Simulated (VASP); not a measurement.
# Be (Im-3m) in VASP: further runs, part 3 of 3

VASP 6.6.1.

## Step 5: Electric field gradients, PBE (7.97 Å³/atom)

This run uses another cell than the first one, of 7.97 Å³/atom.

INCAR

```
SYSTEM = Be
ALGO = Normal
EDIFF = 1E-8
ENCUT = 520
GGA = PE
GGA_COMPAT = .False.
ISIF = 2
ISMEAR = -1
LASPH = .True.
LCHARG = .False.
LEFG = .True.
LREAL = .False.
LWAVE = .False.
NBANDS = 7
NELM = 120
PREC = Accurate
SIGMA = 0.05
```

KPOINTS

```
k-points
0
Gamma
  20 20 20
  0 0 0
```

POSCAR

```
Be
1.0
   -1.2583454987      1.2583454987      1.2583454987
    1.2583454987     -1.2583454987      1.2583454987
    1.2583454987      1.2583454987     -1.2583454987
Be
1
Direct
    0.0000000000      0.0000000000      0.0000000000
```

Potentials or basis: VASP PAW PBE potentials, release 64 (Be).

Run with:

```
$ cat potpaw_PBE.64/Be/POTCAR > POTCAR
$ mpirun -np 1 vasp_std > vasp.out
```

OUTCAR:

```text
SYSTEM = Be
   EDIFF = 1E-8
   ENCUT = 520
   GGA = PE
   ISIF = 2
   ISMEAR = -1
   LASPH = .True.
   LREAL = .False.
   NELM = 120
   PREC = Accurate

 ion  position               nearest neighbor table
   1  0.000  0.000  0.000-

  LATTYP: Found a body centered cubic cell.
 ALAT       =     2.5166909974

  Lattice vectors:

 A1 = (  -1.2583454987,   1.2583454987,   1.2583454987)
 A2 = (   1.2583454987,  -1.2583454987,   1.2583454987)
 A3 = (   1.2583454987,   1.2583454987,  -1.2583454987)

Analysis of symmetry for initial positions (statically):
=====================================================================
 Subroutine PRICEL returns:
 Original cell was already a primitive cell.

 Routine SETGRP: Setting up the symmetry group for a
 body centered cubic supercell.

 Subroutine GETGRP returns: Found 48 space group operations
 (whereof 48 operations were pure point group operations)
[... 419 lines left out ...]

 VOLUME and BASIS-vectors are now :
 -----------------------------------------------------------------------------
  energy-cutoff  :      520.00
  volume of cell :        7.97
      direct lattice vectors                 reciprocal lattice vectors
    -1.258345499  1.258345499  1.258345499     0.000000000  0.397347152  0.397347152
     1.258345499 -1.258345499  1.258345499     0.397347152  0.000000000  0.397347152
     1.258345499  1.258345499 -1.258345499     0.397347152  0.397347152  0.000000000

 POSITION                                       TOTAL-FORCE (eV/Angst)
 -----------------------------------------------------------------------------------
      0.00000      0.00000      0.00000        -0.000000     -0.000000     -0.000000
 -----------------------------------------------------------------------------------
    total drift:                               -0.000000     -0.000000      0.000000

  FREE ENERGIE OF THE ION-ELECTRON SYSTEM (eV)
  ---------------------------------------------------
  free  energy   TOTEN  =        -3.6671153301 eV

  energy  without entropy=       -3.6659775930  energy(sigma->0) =       -3.66654646

 Electric field gradients (V/A^2)
---------------------------------------------------------------------
 ion       V_xx      V_yy      V_zz      V_xy      V_xz      V_yz
---------------------------------------------------------------------
   1      -0.000     0.000     0.000     0.000     0.000     0.000
---------------------------------------------------------------------

 Electric field gradients after diagonalization (V/A^2)
 (convention: |V_zz| > |V_xx| > |V_yy|)
----------------------------------------------------------------------
 ion       V_xx      V_yy      V_zz     asymmetry (V_yy - V_xx)/ V_zz
----------------------------------------------------------------------
   1      -0.000    -0.000     0.000       0.000
----------------------------------------------------------------------

           NMR quadrupolar parameters

 Cq : quadrupolar parameter    Cq=e*Q*V_zz/h
 eta: asymmetry parameters     (V_yy - V_xx)/ V_zz
 Q  : nuclear electric quadrupole moment in mb (millibarn)
----------------------------------------------------------------------
 ion       Cq(MHz)       eta       Q (mb)
----------------------------------------------------------------------
   1       0.000       0.000       1.000
----------------------------------------------------------------------
```

stdout:

```text
POSCAR found type information on POSCAR Be
 POSCAR found :  1 types and       1 ions
 scaLAPACK will be used
 LDA part: xc-table for (Slater+PW92), standard interpolation
 POSCAR, INCAR and KPOINTS ok, starting setup
 FFT: planning ... GRIDC
 FFT: planning ... GRID_SOFT
 FFT: planning ... GRID
 WAVECAR not read
 entering main loop
ion   1
```

Run time: 8.5 s. Hardware: 1 thread of Intel Xeon Platinum 8259CL at 2.50GHz (Skylake/Cascade Lake), shared host; peak memory 0.12 GiB.

What came out:

```yaml
Free_energy: -3.6671 eV
Pressure: -2.2 GPa
Band_gap_on_the_k_mesh: zero (bands 1 and 2 overlap by 5.20 eV)
Largest_electric_field_gradient_by_atom: under 0.05 V/Å² on every atom
```

## Step 6: Electric field gradients, PBE (8.13 Å³/atom)

This run uses another cell than the first one, of 8.13 Å³/atom.

INCAR

```
  PREC = Accurate
  ENCUT = 520
  EDIFF = 1E-8
  ISMEAR = -1
  SIGMA = 0.05
  LREAL = False
  LASPH = True
  NELM = 120
  ALGO = Normal
  ISIF = 2
  LWAVE = False
  LCHARG = False
  GGA = PE
  LEFG = True
  NBANDS = 7
  GGA_COMPAT = False
```

KPOINTS

```
Automatic mesh
0
Gamma
  20 20 20
```

POSCAR

```
Be
1.0
   -1.2665168023      1.2665168023      1.2665168023
    1.2665168023     -1.2665168023      1.2665168023
    1.2665168023      1.2665168023     -1.2665168023
Be
1
Direct
    0.0000000000      0.0000000000      0.0000000000
```

Potentials or basis: VASP PAW PBE potentials, release 64 (Be).

Run with:

```
$ cat potpaw_PBE.64/Be/POTCAR > POTCAR
$ mpirun -np 1 vasp_std > vasp.out
```

OUTCAR:

```text
PREC = Accurate
   ENCUT = 520
   EDIFF = 1E-8
   ISMEAR = -1
   LREAL = False
   LASPH = True
   NELM = 120
   ISIF = 2
   GGA = PE

 ion  position               nearest neighbor table
   1  0.000  0.000  0.000-

  LATTYP: Found a body centered cubic cell.
 ALAT       =     2.5330336046

  Lattice vectors:

 A1 = (  -1.2665168023,   1.2665168023,   1.2665168023)
 A2 = (   1.2665168023,  -1.2665168023,   1.2665168023)
 A3 = (   1.2665168023,   1.2665168023,  -1.2665168023)

Analysis of symmetry for initial positions (statically):
=====================================================================
 Subroutine PRICEL returns:
 Original cell was already a primitive cell.

 Routine SETGRP: Setting up the symmetry group for a
 body centered cubic supercell.

 Subroutine GETGRP returns: Found 48 space group operations
[... 419 lines left out ...]
  external PRESSURE =     -43.9929193 kB  Pullay stress =       0.0000000 kB

 VOLUME and BASIS-vectors are now :
 -----------------------------------------------------------------------------
  energy-cutoff  :      520.00
  volume of cell :        8.13
      direct lattice vectors                 reciprocal lattice vectors
    -1.266516802  1.266516802  1.266516802     0.000000000  0.394783551  0.394783551
     1.266516802 -1.266516802  1.266516802     0.394783551  0.000000000  0.394783551
     1.266516802  1.266516802 -1.266516802     0.394783551  0.394783551  0.000000000

 POSITION                                       TOTAL-FORCE (eV/Angst)
 -----------------------------------------------------------------------------------
      0.00000      0.00000      0.00000         0.000000      0.000000     -0.000000
 -----------------------------------------------------------------------------------
    total drift:                               -0.000000     -0.000000     -0.000000

  FREE ENERGIE OF THE ION-ELECTRON SYSTEM (eV)
  ---------------------------------------------------
  free  energy   TOTEN  =        -3.6638808815 eV

  energy  without entropy=       -3.6627158822  energy(sigma->0) =       -3.66329838

 Electric field gradients (V/A^2)
---------------------------------------------------------------------
 ion       V_xx      V_yy      V_zz      V_xy      V_xz      V_yz
---------------------------------------------------------------------
   1      -0.000    -0.000    -0.000     0.000     0.000     0.000
---------------------------------------------------------------------

 Electric field gradients after diagonalization (V/A^2)
 (convention: |V_zz| > |V_xx| > |V_yy|)
----------------------------------------------------------------------
 ion       V_xx      V_yy      V_zz     asymmetry (V_yy - V_xx)/ V_zz
----------------------------------------------------------------------
   1      -0.000    -0.000     0.000       0.000
----------------------------------------------------------------------

           NMR quadrupolar parameters

 Cq : quadrupolar parameter    Cq=e*Q*V_zz/h
 eta: asymmetry parameters     (V_yy - V_xx)/ V_zz
 Q  : nuclear electric quadrupole moment in mb (millibarn)
----------------------------------------------------------------------
 ion       Cq(MHz)       eta       Q (mb)
----------------------------------------------------------------------
   1       0.000       0.000       1.000
----------------------------------------------------------------------
```

stdout:

```text
POSCAR found type information on POSCAR Be
 POSCAR found :  1 types and       1 ions
 scaLAPACK will be used
 LDA part: xc-table for (Slater+PW92), standard interpolation
 POSCAR, INCAR and KPOINTS ok, starting setup
 FFT: planning ... GRIDC
 FFT: planning ... GRID_SOFT
 FFT: planning ... GRID
 WAVECAR not read
 entering main loop
ion   1
```

It took 8.7 s on 1 thread of Intel Xeon Platinum 8259CL at 2.50GHz (Skylake/Cascade Lake), shared host; peak memory 0.12 GiB.

What came out:

```yaml
Free_energy: -3.6639 eV
Pressure: -4.4 GPa
Band_gap_on_the_k_mesh: zero (bands 1 and 2 overlap by 5.12 eV)
Largest_electric_field_gradient_by_atom: under 0.05 V/Å² on every atom
```

Levels at points of the mesh, in eV from the Fermi level:
| k point | band 1 | band 2 | band 3 | band 4 | band 5 |
| --- | --- | --- | --- | --- | --- |
| (0.00, 0.00, 0.00) | -12.05 | 18.84 | 18.84 | 18.84 | 30.07 |
| (0.50, 0.00, 0.00) | -5.09 | 0.28 | 11.93 | 15.07 | 19.99 |
| (0.50, 0.50, 0.50) | 3.86 | 3.86 | 3.86 | 9.65 | 9.65 |

Caveat: the cell stands under tension.

## Step 7: Summary

| cell | gap on the mesh (eV) | pressure (GPa) |
| --- | --- | --- |
| a = 2.136 Å, angles 109.5°, 1 atom | none | 5.6 |
| a = 2.151 Å, angles 109.5°, 1 atom | none | 2.8 |
| a = 2.165 Å, angles 109.5°, 1 atom | none | 0.2 |
| a = 2.180 Å, angles 109.5°, 1 atom | none | -2.2 |
| a = 2.194 Å, angles 109.5°, 1 atom | none | -4.4 |

Alike in all rows: task electric field gradients; level PBE; potentials or basis VASP PAW PBE potentials, release 64 (Be); no spin polarisation; k mesh 20 × 20 × 20; cutoff (eV) 520; smearing fermi-dirac 0.05 eV.

Caveats: the cell stands under pressure (at least some runs); the cell stands under tension (at least some runs).

Total energies depend on the potentials used, so only differences within one code and one set of settings carry meaning.
